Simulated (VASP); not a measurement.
# NiO (R-3m) in VASP: notebook

NiO is run at these levels: PBE; tasks: single point.

Program: VASP 6.6.1. These are calculated values, not measurements. Logs are shortened: lines on timing, memory, paths and dates and some standing lists are left out, and cuts for length are marked.

### 1 The cell of the first run

The structure is trigonal, space group R-3m (No. 166). Conventional cell: a = 2.949 Å, b = 2.949 Å, c = 14.445 Å, α = 90.00°, β = 90.00°, γ = 120.00°. Within 2.8 Å of Ni (site symmetry -3m) lie 6 O at 2.10 Å. Ni (site symmetry -3m) has 6 O at 2.07 Å within 2.7 Å. Within 2.7 Å of O (site symmetry 3m) lie 6 Ni at 2.07 to 2.10 Å.

### 2 Single point, PBE, collinear spin, antiferromagnetic start

Input file INCAR:

```
SYSTEM = NiO
PREC = Accurate
ENCUT = 600
EDIFF = 1E-6
ISMEAR = 0
SIGMA = 0.01
LREAL = .False.
LASPH = .True.
NELM = 200
ALGO = Normal
ISIF = 2
LWAVE = .False.
LCHARG = .False.
ISPIN = 2
MAGMOM = 2 -2 0 0
LORBIT = 11
LMAXMIX = 4
GGA = PE
NBANDS = 28
GGA_COMPAT = .False.
```

Input file KPOINTS:

```
regular mesh
0
Gamma
  4 4 4
  0 0 0
```

Input file POSCAR:

```
NiO
1.0
    4.1700000000      2.0850000000      2.0850000000
    2.0850000000      4.1700000000      2.0850000000
    2.0850000000      2.0850000000      4.1700000000
Ni O
2 2
Direct
    0.0000000000      0.0000000000      0.0000000000
    0.5000000000      0.5000000000      0.5000000000
    0.2479232005      0.2479232005      0.2479232005
    0.7520767995      0.7520767995      0.7520767995
```

Potentials or basis: VASP PAW PBE potentials, release 64 (Ni, O).

Run with:

```bash
cat potpaw_PBE.64/Ni/POTCAR potpaw_PBE.64/O/POTCAR > POTCAR
mpirun -np 1 vasp_std > vasp.out
```

OUTCAR:

```text
SYSTEM = NiO
   PREC = Accurate
   ENCUT = 600
   EDIFF = 1E-6
   ISMEAR = 0
   LREAL = .False.
   LASPH = .True.
   NELM = 200
   ISIF = 2
   ISPIN = 2
   LORBIT = 11
   GGA = PE

 ion  position               nearest neighbor table
   1  0.000  0.000  0.000-   4 2.10   4 2.10   4 2.10   3 2.10   3 2.10   3 2.10   2 2.95   2 2.95
                             2 2.95   2 2.95   2 2.95   2 2.95
   2  0.500  0.500  0.500-   3 2.07   3 2.07   3 2.07   4 2.07   4 2.07   4 2.07   1 2.95   1 2.95
                             1 2.95   1 2.95   1 2.95   1 2.95
   3  0.248  0.248  0.248-   2 2.07   2 2.07   2 2.07   1 2.10   1 2.10   1 2.10
   4  0.752  0.752  0.752-   2 2.07   2 2.07   2 2.07   1 2.10   1 2.10   1 2.10

  LATTYP: Found a trigonal (rhomboedric) cell.
 ALAT       =     5.1071861137
 COS(alpha) =     0.8333333333

  Lattice vectors:

 A1 = (   4.1700000000,   2.0850000000,   2.0850000000)
 A2 = (   2.0850000000,   4.1700000000,   2.0850000000)
 A3 = (   2.0850000000,   2.0850000000,   4.1700000000)

Analysis of symmetry for initial positions (statically):
=====================================================================
 Subroutine PRICEL returns:
 Original cell was already a primitive cell.

 Routine SETGRP: Setting up the symmetry group for a
 trigonal (rhombohedral) supercell.

 Subroutine GETGRP returns: Found 12 space group operations
 (whereof 12 operations were pure point group operations)
 out of a pool of 12 trial point group operations.

The static configuration has the point symmetry D_3d.

Analysis of symmetry for dynamics (positions and initial velocities):
=====================================================================
 Subroutine PRICEL returns:
 Original cell was already a primitive cell.

 Routine SETGRP: Setting up the symmetry group for a
 trigonal (rhombohedral) supercell.

 Subroutine GETGRP returns: Found 12 space group operations
 (whereof 12 operations were pure point group operations)
 out of a pool of 12 trial point group operations.

The dynamic configuration has the point symmetry D_3d.

Analysis of structural, dynamic, and magnetic symmetry:
=====================================================================
 Subroutine PRICEL returns:
 Original cell was already a primitive cell.

 Routine SETGRP: Setting up the symmetry group for a
 trigonal (rhombohedral) supercell.

 Subroutine GETGRP returns: Found 12 space group operations
 (whereof 12 operations were pure point group operations)
 out of a pool of 12 trial point group operations.

The overall configuration has the point symmetry D_3d.

 Subroutine INISYM returns: Found 12 space group operations
 (whereof 12 operations are pure point group operations),
 and found     1 'primitive' translations

----------------------------------------------------------------------------------------

                                     Primitive cell

  volume of cell :      36.2559

  direct lattice vectors                    reciprocal lattice vectors
     4.170000000  2.085000000  2.085000000     0.359712230 -0.119904077 -0.119904077
     2.085000000  4.170000000  2.085000000    -0.119904077  0.359712230 -0.119904077
     2.085000000  2.085000000  4.170000000    -0.119904077 -0.119904077  0.359712230

  length of vectors
     5.107186114  5.107186114  5.107186114     0.397676833  0.397676833  0.397676833

  position of ions in fractional coordinates (direct lattice)
     0.000000000  0.000000000  0.000000000
     0.500000000  0.500000000  0.500000000
     0.247923200  0.247923200  0.247923200
     0.752076800  0.752076800  0.752076800

  ion indices of the primitive-cell ions
   primitive index   ion index
                 1           1
                 2           2
                 3           3
                 4           4

----------------------------------------------------------------------------------------

 KPOINTS: regular mesh

Automatic generation of k-mesh.
 Grid dimensions read from file:
 generate k-points for:    4    4    4

 Generating k-lattice:

  Cartesian coordinates                     Fractional coordinates (reciprocal lattice)
     0.089928058 -0.029976019 -0.029976019     0.250000000  0.000000000  0.000000000
    -0.029976019  0.089928058 -0.029976019     0.000000000  0.250000000  0.000000000
[... 23 lines left out ...]
  0.500000  0.250000  0.250000      6.000000
 -0.250000  0.250000  0.250000      6.000000
  0.500000  0.500000  0.250000      6.000000
 -0.250000  0.500000  0.250000      6.000000
  0.500000  0.500000  0.500000      1.000000
   k-points           NKPTS =     13   k-points in BZ     NKDIM =     13   number of bands    NBANDS=     28
   number of dos      NEDOS =    301   number of ions     NIONS =      4
   total plane-waves  NPLWV =  74088
   dimension x,y,z NGX =    42 NGY =   42 NGZ =   42
   dimension x,y,z NGXF=    84 NGYF=   84 NGZF=   84
   ions per type =               2   2
   NGX,Y,Z   is equivalent  to a cutoff of  13.67, 13.67, 13.67 a.u.
   NGXF,Y,Z  is equivalent  to a cutoff of  27.34, 27.34, 27.34 a.u.
 SYSTEM =  NiO
   PREC   = accura    normal or accurate (medium, high low for compatibility)
   ISTART =      0    job   : 0-new  1-cont  2-samecut
   ICHARG =      2    charge: 1-file 2-atom 10-const
   ISPIN  =      2    spin polarized calculation?
   LNONCOLLINEAR =      F non collinear calculations
   LSORBIT =      F    spin-orbit coupling
   LASPH  =      T    aspherical Exc in radial PAW
   ENCUT  =  600.0 eV  44.10 Ry    6.64 a.u.  10.20 10.20 10.20*2*pi/ulx,y,z
   NELM   =    200;   NELMIN=  2; NELMDL= -5     # of ELM steps
   EDIFF  = 0.1E-05   stopping-criterion for ELM
   LREAL  =      F    real-space projection
   EDIFFG = 0.1E-04   stopping-criterion for IOM
   NSW    =      0    number of steps for IOM
   IBRION =     -1    ionic relax: 0-MD 1-quasi-New 2-CG
   NFREE  =      0    steps in history (QN), initial steepest desc. (CG)
   ISIF   =      2    stress and relaxation
   ISYM   =      2    0-nonsym 1-usesym 2-fastsym
   POTIM  = 0.5000    time-step for ionic-motion
   TEBEG  =    0.0;   TEEND  =   0.0 temperature during run
   PSTRESS=    0.0 pullay stress
   NELECT =      32.0000    total number of electrons
   NUPDOWN=      -1.0000    fix difference up-down
   EMIN   =  10.00;   EMAX   =-10.00  energy-range for DOS
   EFERMI =   0.00;   METHOD = LEGACY
   ISMEAR =     0;   SIGMA  =   0.01  broadening in eV -4-tet -1-fermi 0-gaus
   EFERMI_NEDOS =   21; number of points for ismear=-14 and -15
   IALGO  =     38    algorithm
   IMIX   =      4    mixing-type and parameters
     AMIX     =   0.40;   BMIX     =  1.00
     AMIX_MAG =   1.60;   BMIX_MAG =  1.00
  volume/ion in A,a.u.               =       9.06        61.17
  Fermi-wavevector in a.u.,A,eV,Ry     =   1.570358  2.967547 33.552312  2.466025
  Thomas-Fermi vector in A             =   2.672104
   LORBIT       =     11    0 simple, 1 ext, 2 COOP (PROOUT), +10 PAW based schemes
   GGA     = PE    functional components
   LHFCALC =     F    Hartree Fock is set to
   AEXX    =    0.0000 exact exchange contribution
   IVDW    =     0    specifies the selected vdW correction
   LEPSILON=     F    determine dielectric tensor
   LRPA    =     F    only Hartree local field effects (RPA)
 spin polarized calculation
 Gauss-broadening in eV      SIGMA  =   0.01
  energy-cutoff  :      600.00
  volume of cell :       36.26
 maximum number of plane-waves:      1230
 NGX is ok and might be reduce to    42

 number of electron      32.0000007 magnetization      -0.0106885

 number of electron      32.0000007 magnetization       0.0001380

 Free energy of the ion-electron system (eV)
  ---------------------------------------------------
  ext. energy  EPLUGINS =         0.00000000
  ---------------------------------------------------
  free energy    TOTEN  =       -23.43793856 eV

  energy without entropy =      -23.43793856  energy(sigma->0) =      -23.43793856

 E-fermi :   7.6263     XC(G=0): -12.7055

 val. band max:        7.4690951123   @ k =   0.2500   0.2500   0.0000
 cond. band min:       8.3327707903   @ k =   0.5000   0.2500   0.2500
 fundamental gap:      0.8636756781
 Fermi energy:         7.6262654174

 spin component 1

 k-point     1 :       0.0000    0.0000    0.0000
  band No.  band energies     occupation
      1     -12.2726      1.00000
      2     -10.8571      1.00000
      3      -0.1334      1.00000
      4       2.4965      1.00000
      5       2.4966      1.00000
      6       5.1503      1.00000
[... 392 lines left out ...]
     27      28.5211      0.00000
     28      28.5429      0.00000
 Fermi energy:         7.6262654174

 spin component 2

 k-point     1 :       0.0000    0.0000    0.0000
  band No.  band energies     occupation
      1     -12.2752      1.00000
      2     -10.8581      1.00000
      3      -0.1327      1.00000
      4       2.4165      1.00000
      5       2.4166      1.00000
      6       5.1496      1.00000
[... 392 lines left out ...]
     27      28.4517      0.00000
     28      28.6061      0.00000

------------------------ aborting loop because EDIFF is reached ----------------------------------------

  FORCE on cell =-STRESS in cart. coord.  units (eV):
  Direction    XX          YY          ZZ          XY          YZ          ZX
  --------------------------------------------------------------------------------------
  -------------------------------------------------------------------------------------
  Total        0.7633671      0.7633671      0.7633671     -0.0868152     -0.0868152     -0.0868152
  in kB       33.7338443     33.7338443     33.7338443     -3.8364382     -3.8364382     -3.8364382
  external PRESSURE =      33.7338443 kB  Pullay stress =       0.0000000 kB

 VOLUME and BASIS-vectors are now :
 -----------------------------------------------------------------------------
  energy-cutoff  :      600.00
  volume of cell :       36.26
      direct lattice vectors                 reciprocal lattice vectors
     4.170000000  2.085000000  2.085000000     0.359712230 -0.119904077 -0.119904077
     2.085000000  4.170000000  2.085000000    -0.119904077  0.359712230 -0.119904077
     2.085000000  2.085000000  4.170000000    -0.119904077 -0.119904077  0.359712230

 POSITION                                       TOTAL-FORCE (eV/Angst)
 -----------------------------------------------------------------------------------
      0.00000      0.00000      0.00000        -0.000000      0.000000     -0.000000
      4.17000      4.17000      4.17000        -0.000000      0.000000     -0.000000
      2.06768      2.06768      2.06768         0.197491      0.197491      0.197491
      6.27232      6.27232      6.27232        -0.197491     -0.197491     -0.197491
 -----------------------------------------------------------------------------------
    total drift:                               -0.000000     -0.000000     -0.000000

  FREE ENERGIE OF THE ION-ELECTRON SYSTEM (eV)
  ---------------------------------------------------
  free  energy   TOTEN  =       -23.4379385608 eV

  energy  without entropy=      -23.4379385608  energy(sigma->0) =      -23.43793856

 total charge

# of ion       s       p       d       tot
------------------------------------------
    1        0.321   0.390   8.262   8.972
    2        0.339   0.427   8.267   9.032
    3        1.557   3.419   0.000   4.976
    4        1.557   3.419   0.000   4.976
--------------------------------------------------
tot          3.774   7.654  16.528  27.957

 magnetization (x)

# of ion       s       p       d       tot
------------------------------------------
    1       -0.012  -0.015   1.394   1.367
    2        0.010   0.014  -1.384  -1.360
    3       -0.002   0.002   0.000   0.001
    4       -0.002   0.002   0.000   0.001
--------------------------------------------------
tot         -0.005   0.004   0.009   0.008
```

It took 2.1 min on 1 thread of Intel Xeon (Emerald Rapids), shared host; peak memory 0.32 GiB.

What came out:

- Free energy: -23.4379 eV
- Pressure: 3.4 GPa
- Largest force: 0.342 eV/Å
- Band gap on the k mesh: 0.86 eV
- Net moment: 0.00 μB per cell
- Site moments: Ni +1.37, -1.36; O +0.00 μB
- Valence electrons inside the program's atomic spheres: Ni 8.97, 9.03; O 4.98

Forces in eV/Å, atoms in the order of the input:
```
Ni   0.000  0.000  0.000
Ni   0.000  0.000  0.000
O    0.197  0.197  0.197
O   -0.197 -0.197 -0.197
```

Stress tensor (GPa, compression positive):
```
 3.37 -0.38 -0.38
-0.38  3.37 -0.38
-0.38 -0.38  3.37
```

Levels at points of the mesh, in eV from the valence-band top:
Spin up:
```tsv
k point	band 13	band 14	band 15	band 16	band 17	band 18	band 19	band 20
(0.00, 0.00, 0.00)	-1.68	-0.66	-0.66	-0.34	2.10	2.10	2.20	6.19
(0.50, 0.00, 0.00)	-0.62	-0.47	-0.34	-0.18	1.57	1.58	8.04	8.25
(0.50, 0.50, 0.00)	-0.88	-0.47	-0.32	-0.19	2.15	2.20	6.17	6.85
(0.50, 0.50, 0.50)	-0.86	-0.64	-0.24	-0.24	1.61	1.61	4.76	5.13
```
Spin down:
```
           k point  band 12  band 13  band 14  band 15  band 16  band 17  band 18  band 19  band 20  band 21
(0.00, 0.00, 0.00)    -1.50    -1.50    -0.64    -0.64    -0.40     1.98     1.98     2.22     6.18    10.74
(0.50, 0.00, 0.00)    -0.98    -0.47    -0.33    -0.24    -0.17     1.38     1.45     8.12     8.21    10.36
(0.50, 0.50, 0.00)    -0.93    -0.86    -0.46    -0.30    -0.19     2.04     2.13     6.17     6.89    10.73
(0.50, 0.50, 0.50)    -0.86    -0.86    -0.78    -0.01    -0.01     1.39     1.39     4.90     5.00    12.57
```

Caveat: the k points lie up to 0.62 Å⁻¹ apart.

### 3 Single point, PBE, collinear spin, antiferromagnetic start

Input file INCAR:

```
PREC = Accurate
ENCUT = 600
EDIFF = 1E-6
ISMEAR = 0
SIGMA = 0.01
LREAL = False
LASPH = True
NELM = 200
ALGO = Normal
ISIF = 2
LWAVE = False
LCHARG = False
ISPIN = 2
MAGMOM = 2 -2 0 0
LORBIT = 11
LMAXMIX = 4
GGA = PE
NBANDS = 28
GGA_COMPAT = False
```

Input file KPOINTS:

```
Automatic mesh
0
Gamma
  4 4 4
```

POSCAR is that of step 2.

Potentials or basis: VASP PAW PBE potentials, release 64 (Ni, O).

Run with:

```bash
cat potpaw_PBE.64/Ni/POTCAR potpaw_PBE.64/O/POTCAR > POTCAR
mpirun -np 1 vasp_std > vasp.out
```

Run time: 1.7 min. Hardware: 1 thread of Intel Xeon 8481C, shared host; peak memory 0.31 GiB.

It converged, with:

* Free energy: -23.4379 eV
* Pressure: 3.4 GPa
* Largest force: 0.342 eV/Å
* Band gap on the k mesh: 0.86 eV
* Net moment: 0.00 μB per cell
* Site moments: Ni +1.37, -1.36; O +0.00 μB
* Valence electrons inside the program's atomic spheres: Ni 8.97, 9.03; O 4.98

Forces in eV/Å, atoms in the order of the input:
```
Ni   0.000  0.000  0.000
Ni   0.000  0.000  0.000
O    0.197  0.197  0.197
O   -0.197 -0.197 -0.197
```

Stress tensor (GPa, compression positive):
```
 3.37 -0.38 -0.38
-0.38  3.37 -0.38
-0.38 -0.38  3.37
```

Levels at points of the mesh, in eV from the valence-band top:
Spin up:
```tsv
k point	band 12	band 13	band 14	band 15	band 16	band 17	band 18	band 19	band 20	band 21
(0.00, 0.00, 0.00)	-1.68	-1.68	-0.66	-0.66	-0.34	2.10	2.10	2.20	6.19	10.75
(0.50, 0.00, 0.00)	-0.97	-0.62	-0.47	-0.34	-0.18	1.57	1.58	8.04	8.25	10.44
(0.50, 0.50, 0.00)	-1.04	-0.88	-0.47	-0.32	-0.19	2.15	2.20	6.17	6.85	10.76
(0.50, 0.50, 0.50)	-0.86	-0.86	-0.64	-0.24	-0.24	1.61	1.61	4.76	5.13	12.48
```
Spin down:
| k point | band 12 | band 13 | band 14 | band 15 | band 16 | band 17 | band 18 | band 19 | band 20 | band 21 |
| --- | --- | --- | --- | --- | --- | --- | --- | --- | --- | --- |
| (0.00, 0.00, 0.00) | -1.50 | -1.50 | -0.64 | -0.64 | -0.40 | 1.98 | 1.98 | 2.22 | 6.18 | 10.74 |
| (0.50, 0.00, 0.00) | -0.98 | -0.47 | -0.33 | -0.24 | -0.17 | 1.38 | 1.45 | 8.12 | 8.21 | 10.36 |
| (0.50, 0.50, 0.00) | -0.93 | -0.86 | -0.46 | -0.30 | -0.19 | 2.04 | 2.13 | 6.17 | 6.89 | 10.73 |
| (0.50, 0.50, 0.50) | -0.86 | -0.86 | -0.78 | -0.01 | -0.01 | 1.39 | 1.39 | 4.90 | 5.00 | 12.57 |

Caveat: the k points lie up to 0.62 Å⁻¹ apart. A k mesh can miss the band edges.
